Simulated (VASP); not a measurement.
# Al5As: single point with revPBE

Crystal: Al5As.

```xyz
6
Lattice="0.0000 3.7679 3.7679 3.7679 0.0000 3.7679 3.7679 3.7679 0.0000" Properties=species:S:1:pos:R:3 pbc="T T T"
Al    4.7063    4.7063    4.7063
Al    4.7063    2.8294    2.8294
Al    2.8294    2.8294    4.7063
Al    2.8294    4.7063    2.8294
Al    1.8839    1.8839    1.8839
As    0.0000    0.0000    0.0000
```

* Program: VASP 6.6.1
* Task: single point
* Functional: revPBE
* Potentials or basis: VASP PAW PBE potentials, release 64 (Al, As)
* Cutoff: 500 eV
* k mesh: 10 × 10 × 10
* Occupations: gaussian, width 0.1 eV
* Spin: no spin polarisation
* Dipole correction: no
* Further INCAR settings: ALGO = Normal; EDIFF = 1e-06; NBANDS = 19

The pressure is 0.9 GPa. The band gap on the k mesh is zero (bands 10 and 11 overlap by 2.60 eV).

Levels at points of the mesh, in eV from the Fermi level:
```tsv
k point	band 8	band 9	band 10	band 11	band 12	band 13
(0.00, 0.00, 0.00)	-2.70	-2.70	-2.00	-0.99	-0.99	-0.99
(0.50, 0.00, 0.00)	-3.52	-0.65	0.24	0.74	0.74	1.49
(0.50, 0.50, 0.00)	0.25	0.43	0.43	1.98	2.06	2.12
```

Run time: 82 s on 1 thread of Intel(R) Xeon(R) Processor (Emerald Rapids), on a shared host, peak memory 0.28 GiB.

Caveat: the PAW data sets were made with another functional, which shifts forces and pressure a little.
